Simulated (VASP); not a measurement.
# NiO2 (P-3m1) in VASP: notebook

NiO2 is run at these levels: PBEsol; tasks: single point.

Program: VASP 6.6.1. These are calculated values, not measurements. Logs are shortened: lines on timing, memory, paths and dates and some standing lists are left out, and cuts for length are marked.

### Step 1. The cell of the first run

The structure is trigonal, space group P-3m1 (No. 164). Conventional cell: a = 2.713 Å, b = 2.713 Å, c = 5.234 Å, α = 90.00°, β = 90.00°, γ = 120.00°. Ni (site symmetry -3m) has 6 O at 1.75 Å within 2.3 Å. Within 2.3 Å of O (site symmetry 3m) lie 3 Ni at 1.75 Å and 3 O at 2.22 Å.

### Step 2. Single point, PBEsol

The input, INCAR:

```
  PREC = Accurate
  ENCUT = 700
  EDIFF = 1E-6
  ISMEAR = 0
  SIGMA = 0.05
  LREAL = F
  LASPH = T
  NELM = 120
  ALGO = Normal
  ISIF = 2
  LWAVE = F
  LCHARG = F
  GGA = PS
  NBANDS = 22
  GGA_COMPAT = F
```

The input, KPOINTS:

```
Automatic mesh
0
Gamma
  12 12 6
```

The input, POSCAR:

```
NiO2
1.0
    2.7134934025      0.0000000000      0.0000000000
   -1.3567467013      2.3499542196      0.0000000000
    0.0000000000      0.0000000000      5.2343287735
Ni O
1 2
Direct
    0.0000000000      0.0000000000      0.5000000000
    0.6666666667      0.3333333333      0.6499533987
    0.3333333333      0.6666666667      0.3500466013
```

Potentials or basis: VASP PAW PBE potentials, release 64 (Ni_sv_GW, O).

Started as:

```sh
cat potpaw_PBE.64/Ni_sv_GW/POTCAR potpaw_PBE.64/O/POTCAR > POTCAR
mpirun -np 1 vasp_std > vasp.out
```

OUTCAR:

```text
PREC = Accurate
   ENCUT = 700
   EDIFF = 1E-6
   ISMEAR = 0
   LREAL = F
   LASPH = T
   NELM = 120
   ISIF = 2
   GGA = PS

 ion  position               nearest neighbor table
   1  0.000  0.000  0.500-   2 1.75   3 1.75   2 1.75   3 1.75   2 1.75   3 1.75
   2  0.667  0.333  0.650-   1 1.75   1 1.75   1 1.75
   3  0.333  0.667  0.350-   1 1.75   1 1.75   1 1.75

  LATTYP: Found a hexagonal cell.
 ALAT       =     2.7134934025
 C/A-ratio  =     1.9290000000

  Lattice vectors:

 A1 = (   2.7134934025,   0.0000000000,   0.0000000000)
 A2 = (  -1.3567467013,   2.3499542196,   0.0000000000)
 A3 = (   0.0000000000,   0.0000000000,   5.2343287735)

Analysis of symmetry for initial positions (statically):
=====================================================================
 Subroutine PRICEL returns:
 Original cell was already a primitive cell.

 Routine SETGRP: Setting up the symmetry group for a
 hexagonal supercell.

 Subroutine GETGRP returns: Found 12 space group operations
 (whereof 12 operations were pure point group operations)
 out of a pool of 24 trial point group operations.

The static configuration has the point symmetry D_3d.

Analysis of symmetry for dynamics (positions and initial velocities):
=====================================================================
 Subroutine PRICEL returns:
 Original cell was already a primitive cell.

 Routine SETGRP: Setting up the symmetry group for a
 hexagonal supercell.

 Subroutine GETGRP returns: Found 12 space group operations
 (whereof 12 operations were pure point group operations)
 out of a pool of 24 trial point group operations.

The dynamic configuration has the point symmetry D_3d.

 Subroutine INISYM returns: Found 12 space group operations
 (whereof 12 operations are pure point group operations),
 and found     1 'primitive' translations

----------------------------------------------------------------------------------------

                                     Primitive cell

  volume of cell :      33.3771

  direct lattice vectors                    reciprocal lattice vectors
     2.713493403  0.000000000  0.000000000     0.368528628  0.212770102  0.000000000
    -1.356746701  2.349954220  0.000000000     0.000000000  0.425540205  0.000000000
     0.000000000  0.000000000  5.234328773     0.000000000  0.000000000  0.191046463

  length of vectors
     2.713493403  2.713493403  5.234328773     0.425540205  0.425540205  0.191046463

  position of ions in fractional coordinates (direct lattice)
     0.000000000  0.000000000  0.500000000
     0.666666667  0.333333333  0.649953399
     0.333333333  0.666666667  0.350046601

  ion indices of the primitive-cell ions
   primitive index   ion index
                 1           1
                 2           2
                 3           3

----------------------------------------------------------------------------------------

 KPOINTS: Automatic mesh

Automatic generation of k-mesh.
 Grid dimensions read from file:
 generate k-points for:   12   12    6

 Generating k-lattice:

  Cartesian coordinates                     Fractional coordinates (reciprocal lattice)
     0.030710719  0.017730842  0.000000000     0.083333333  0.000000000  0.000000000
     0.000000000  0.035461684  0.000000000     0.000000000  0.083333333  0.000000000
     0.000000000  0.000000000  0.031841077     0.000000000  0.000000000  0.166666667

  Length of vectors
     0.035461684  0.035461684  0.031841077

  Shift w.r.t. Gamma in fractional coordinates (k-lattice)
     0.000000000  0.000000000  0.000000000

 Subroutine IBZKPT returns following result:
 ===========================================

 Found    100 irreducible k-points:

 Following reciprocal coordinates:
            Coordinates               Weight
  0.000000  0.000000  0.000000      1.000000
  0.083333  0.000000  0.000000      6.000000
  0.166667  0.000000  0.000000      6.000000
  0.250000  0.000000  0.000000      6.000000
  0.333333  0.000000  0.000000      6.000000
  0.416667  0.000000  0.000000      6.000000
[... 16 lines left out ...]
  0.166667  0.000000  0.166667      6.000000
  0.000000  0.166667  0.166667      6.000000
 [... further k-points ...]
   k-points           NKPTS =    100   k-points in BZ     NKDIM =    100   number of bands    NBANDS=     22
   number of dos      NEDOS =    301   number of ions     NIONS =      3
   total plane-waves  NPLWV =  27648
   dimension x,y,z NGX =    24 NGY =   24 NGZ =   48
   dimension x,y,z NGXF=    48 NGYF=   48 NGZF=   96
   ions per type =               1   2
   NGX,Y,Z   is equivalent  to a cutoff of  14.70, 14.70, 15.25 a.u.
   NGXF,Y,Z  is equivalent  to a cutoff of  29.41, 29.41, 30.49 a.u.
 SYSTEM =  unknown system
   PREC   = accura    normal or accurate (medium, high low for compatibility)
   ISTART =      0    job   : 0-new  1-cont  2-samecut
   ICHARG =      2    charge: 1-file 2-atom 10-const
   ISPIN  =      1    spin polarized calculation?
   LNONCOLLINEAR =      F non collinear calculations
   LSORBIT =      F    spin-orbit coupling
   LASPH  =      T    aspherical Exc in radial PAW
   ENCUT  =  700.0 eV  51.45 Ry    7.17 a.u.   5.85  5.85 11.29*2*pi/ulx,y,z
   NELM   =    120;   NELMIN=  2; NELMDL= -5     # of ELM steps
   EDIFF  = 0.1E-05   stopping-criterion for ELM
   LREAL  =      F    real-space projection
   EDIFFG = 0.1E-04   stopping-criterion for IOM
   NSW    =      0    number of steps for IOM
   IBRION =     -1    ionic relax: 0-MD 1-quasi-New 2-CG
   NFREE  =      0    steps in history (QN), initial steepest desc. (CG)
   ISIF   =      2    stress and relaxation
   ISYM   =      2    0-nonsym 1-usesym 2-fastsym
   POTIM  = 0.5000    time-step for ionic-motion
   TEBEG  =    0.0;   TEEND  =   0.0 temperature during run
   PSTRESS=    0.0 pullay stress
   NELECT =      30.0000    total number of electrons
   NUPDOWN=      -1.0000    fix difference up-down
   EMIN   =  10.00;   EMAX   =-10.00  energy-range for DOS
   EFERMI =   0.00;   METHOD = LEGACY
   ISMEAR =     0;   SIGMA  =   0.05  broadening in eV -4-tet -1-fermi 0-gaus
   EFERMI_NEDOS =   21; number of points for ismear=-14 and -15
   IALGO  =     38    algorithm
   IMIX   =      4    mixing-type and parameters
     AMIX     =   0.40;   BMIX     =  1.00
     AMIX_MAG =   1.60;   BMIX_MAG =  1.00
  volume/ion in A,a.u.               =      11.13        75.08
  Fermi-wavevector in a.u.,A,eV,Ry     =   1.579909  2.985596 33.961690  2.496114
  Thomas-Fermi vector in A             =   2.680217
   LORBIT       =      0    0 simple, 1 ext, 2 COOP (PROOUT), +10 PAW based schemes
   GGA     = PS    functional components
   LHFCALC =     F    Hartree Fock is set to
   AEXX    =    0.0000 exact exchange contribution
   IVDW    =     0    specifies the selected vdW correction
   LEPSILON=     F    determine dielectric tensor
   LRPA    =     F    only Hartree local field effects (RPA)
 non-spin polarized calculation
 Gauss-broadening in eV      SIGMA  =   0.05
  energy-cutoff  :      700.00
  volume of cell :       33.38
 maximum number of plane-waves:      1420
   NGX = 11   NGY = 11   NGZ = 23

 number of electron      29.9999978 magnetization

 Free energy of the ion-electron system (eV)
  ---------------------------------------------------
  ext. energy  EPLUGINS =         0.00000000
  ---------------------------------------------------
  free energy    TOTEN  =       -18.94191614 eV

  energy without entropy =      -18.94191614  energy(sigma->0) =      -18.94191614

 E-fermi :   2.2196     XC(G=0): -10.2064

 val. band max:        1.9574749939   @ k =   0.0000   0.0000   0.5000
 cond. band min:       3.1767102983   @ k =   0.3333   0.0000   0.3333
 fundamental gap:      1.2192353044
 Fermi energy:         2.2195687811

 k-point     1 :       0.0000    0.0000    0.0000
  band No.  band energies     occupation
      1    -102.6567      2.00000
      2     -63.3473      2.00000
      3     -63.3473      2.00000
      4     -62.7892      2.00000
      5     -19.7541      2.00000
      6     -15.6855      2.00000
[... 14 lines left out ...]
     21      19.9703      0.00000
     22      22.0969      0.00000

 k-point     2 :       0.0833    0.0000    0.0000
  band No.  band energies     occupation
      1    -102.6565      2.00000
      2     -63.3534      2.00000
      3     -63.3488      2.00000
      4     -62.7885      2.00000
      5     -19.6347      2.00000
      6     -15.7316      2.00000
[... 14 lines left out ...]
     21      20.0636      0.00000
     22      21.4106      0.00000

 k-point     3 :       0.1667    0.0000    0.0000
  band No.  band energies     occupation
      1    -102.6548      2.00000
      2     -63.3693      2.00000
      3     -63.3526      2.00000
      4     -62.7862      2.00000
      5     -19.2915      2.00000
      6     -15.8634      2.00000
[... 14 lines left out ...]
     21      20.1021      0.00000
     22      20.2743      0.00000

 k-point     4 :       0.2500    0.0000    0.0000
  band No.  band energies     occupation
      1    -102.6527      2.00000
      2     -63.3912      2.00000
      3     -63.3578      2.00000
      4     -62.7831      2.00000
      5     -18.7714      2.00000
      6     -16.0640      2.00000
[... 14 lines left out ...]
     21      18.8864      0.00000
     22      20.2505      0.00000

 k-point     5 :       0.3333    0.0000    0.0000
  band No.  band energies     occupation
      1    -102.6508      2.00000
      2     -63.4131      2.00000
      3     -63.3630      2.00000
      4     -62.7801      2.00000
      5     -18.1541      2.00000
      6     -16.3156      2.00000
[... 14 lines left out ...]
     21      17.6597      0.00000
     22      20.1002      0.00000

 k-point     6 :       0.4167    0.0000    0.0000
  band No.  band energies     occupation
      1    -102.6492      2.00000
      2     -63.4289      2.00000
      3     -63.3669      2.00000
      4     -62.7778      2.00000
      5     -17.5452      2.00000
      6     -16.6179      2.00000
[... 14 lines left out ...]
     21      17.0148      0.00000
     22      20.4560      0.00000

 k-point     7 :       0.5000    0.0000    0.0000
  band No.  band energies     occupation
      1    -102.6486      2.00000
      2     -63.4348      2.00000
      3     -63.3682      2.00000
      4     -62.7771      2.00000
      5     -17.1090      2.00000
      6     -16.9314      2.00000
[... 324 lines left out ...]
      6     -15.6919      2.00000
[... 14 lines left out ...]
     21      20.6326      0.00000
     22      22.0977      0.00000

 k-point    21 :       0.0833    0.0000    0.1667
  band No.  band energies     occupation
      1    -102.6563      2.00000
      2     -63.3533      2.00000
      3     -63.3488      2.00000
      4     -62.7884      2.00000
      5     -19.6326      2.00000
      6     -15.7375      2.00000
[... 14 lines left out ...]
     21      20.6412      0.00000
     22      21.4908      0.00000

 k-point    22 :       0.0000    0.0833    0.1667
  band No.  band energies     occupation
      1    -102.6563      2.00000
      2     -63.3533      2.00000
      3     -63.3488      2.00000
      4     -62.7884      2.00000
      5     -19.6325      2.00000
      6     -15.7375      2.00000
[... 14 lines left out ...]
     21      20.6394      0.00000
     22      21.4389      0.00000

 k-point    23 :       0.1667    0.0000    0.1667
  band No.  band energies     occupation
      1    -102.6548      2.00000
      2     -63.3694      2.00000
      3     -63.3526      2.00000
      4     -62.7862      2.00000
      5     -19.2896      2.00000
      6     -15.8680      2.00000
[... 14 lines left out ...]
     21      20.0646      0.00000
     22      20.9844      0.00000

 k-point    24 :       0.0000    0.1667    0.1667
  band No.  band energies     occupation
      1    -102.6548      2.00000
      2     -63.3694      2.00000
      3     -63.3526      2.00000
      4     -62.7862      2.00000
      5     -19.2895      2.00000
      6     -15.8684      2.00000
[... 14 lines left out ...]
     21      19.9486      0.00000
     22      20.7583      0.00000

 [... further k-points ...]

------------------------ aborting loop because EDIFF is reached ----------------------------------------

  FORCE on cell =-STRESS in cart. coord.  units (eV):
  Direction    XX          YY          ZZ          XY          YZ          ZX
  --------------------------------------------------------------------------------------
  -------------------------------------------------------------------------------------
  Total        9.1194605      9.1194605      6.7976370     -0.0000000      0.0000000     -0.0000000
  in kB      437.7544411    437.7544411    326.3017346     -0.0000000      0.0000000     -0.0000000
  external PRESSURE =     400.6035389 kB  Pullay stress =       0.0000000 kB

 VOLUME and BASIS-vectors are now :
 -----------------------------------------------------------------------------
  energy-cutoff  :      700.00
  volume of cell :       33.38
      direct lattice vectors                 reciprocal lattice vectors
     2.713493403  0.000000000  0.000000000     0.368528628  0.212770102  0.000000000
    -1.356746701  2.349954220  0.000000000     0.000000000  0.425540205  0.000000000
     0.000000000  0.000000000  5.234328773     0.000000000  0.000000000  0.191046463

 POSITION                                       TOTAL-FORCE (eV/Angst)
 -----------------------------------------------------------------------------------
      0.00000      0.00000      2.61716         0.000000      0.000000     -0.000000
      1.35675      0.78332      3.40207         0.000000     -0.000000      4.467156
     -0.00000      1.56664      1.83226        -0.000000      0.000000     -4.467156
 -----------------------------------------------------------------------------------
    total drift:                               -0.000000     -0.000000      0.000000

  FREE ENERGIE OF THE ION-ELECTRON SYSTEM (eV)
  ---------------------------------------------------
  free  energy   TOTEN  =       -18.9419161360 eV

  energy  without entropy=      -18.9419161360  energy(sigma->0) =      -18.94191614
```

It took 63 s on 1 thread of Intel Xeon Platinum 8488C (Sapphire Rapids), shared host; peak memory 0.27 GiB.

Results:

```yaml
Free_energy: -18.9419 eV
Pressure: 40.1 GPa
Largest_force: 4.467 eV/Å
Band_gap_on_the_k_mesh: 1.22 eV (least direct gap 1.82 eV)
```

Forces in eV/Å, atoms in the order of the input:
```
Ni   0.000  0.000  0.000
O    0.000  0.000  4.467
O    0.000  0.000 -4.467
```

Caveat: the stress differs along the axes, from 33 to 44 GPa; the PAW data sets were made with another functional, which shifts forces and pressure a little; the run has no spin polarisation.

[end of part 1 of 2]
